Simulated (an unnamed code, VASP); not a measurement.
# One calculation of TaN, two programs

The input INCAR:

```
PREC = Accurate ; ENCUT = 600
EDIFF = 1E-7 ; ISMEAR = -1
SIGMA = 0.02 ; LREAL = False
LASPH = True ; NELM = 120
ALGO = Normal ; ISIF = 3
LWAVE = False ; LCHARG = False
GGA = PS ; IBRION = 2
NSW = 70 ; EDIFFG = -0.005
GGA_COMPAT = False ; NELMIN = 4
```

The input KPOINTS:

```
Automatic mesh
0
Gamma
  10 10 5
```

POSCAR

```
TaN
1.0
    3.0500000000      0.0000000000      0.0000000000
   -1.5250000000      2.6413774815      0.0000000000
    0.0000000000      0.0000000000      4.9400000000
Ta N
2 2
Direct
    0.3333333333      0.6666666667      0.0000000000
    0.6666666667      0.3333333333      0.5000000000
    0.3333333333      0.6666666667      0.3850000000
    0.6666666667      0.3333333333      0.8850000000
```

Input for the unnamed code:

```yaml
crystal:
  lattice:
    - [3.05, 0.0, 0.0]
    - [-1.525, 2.6413774815, 0.0]
    - [0.0, 0.0, 4.94]
  atoms:
    - { symbol: Ta, position: [0.3333333333, 0.6666666667, 0.0] }
    - { symbol: Ta, position: [0.6666666667, 0.3333333333, 0.5] }
    - { symbol: "N", position: [0.3333333333, 0.6666666667, 0.385] }
    - { symbol: "N", position: [0.6666666667, 0.3333333333, 0.885] }
kpoints:
  mp_grid: { grid: [10, 10, 5] }
scf:
  occupations: { method: fermi_dirac, width: 0.02 }
hamiltonian:
  xc: pbesol
  pseudopotentials: { kind: paw }
output:
  forces: true
  stress: true
  write_density: true
  write_potential: true
  elf: true
  volumetric_format: npy
relax:
  f_tol: 0.005
  max_steps: 50
  cell: {}
```

Alike in both runs: task relaxation of cell and atoms; functional PBEsol; k mesh 10 × 10 × 5; occupations fermi-dirac, width 0.02 eV; no spin polarisation.

|  | VASP | unnamed code |
| --- | --- | --- |
| version | VASP 6.6.1 | unnamed code |
| potentials or method | VASP PAW PBE potentials, release 64 (Ta_pv, N) | PAW with the unnamed code's default frozen-core files, scalar-relativistic |
| plane-wave cutoff (eV) | 600 | 420 |
| valence electrons in the cell | 32 | 36 |

```csv
,VASP,unnamed code,unnamed code less VASP
relaxed volume (Å³/atom),12.80,12.78,-0.020
relaxed cell length with the largest relative difference (Å),3.128,3.124,-0.0046
```

VASP's potentials were made for PBE, not for PBEsol. VASP's potentials hold 32 valence electrons a cell and the unnamed code's 36, so a difference there can come from the potentials and not from the codes.

Neither program's run includes spin-orbit coupling. Noted on VASP's run: the volume moved by over 15 %.

Run times:

- unnamed code: 47 s of wall time on 1 thread of an Intel Xeon Platinum 8488C (Sapphire Rapids), started by `dft run input.yaml --threads 1 --pin off --max-ram 3072MiB --backend cpu --events-out ev --progress --plain --runs-dir out`.

Each run was timed once on a host shared with other jobs, which can slow it. The unnamed code's time covers its whole relaxation, of 16 steps. The unnamed code was a development build.
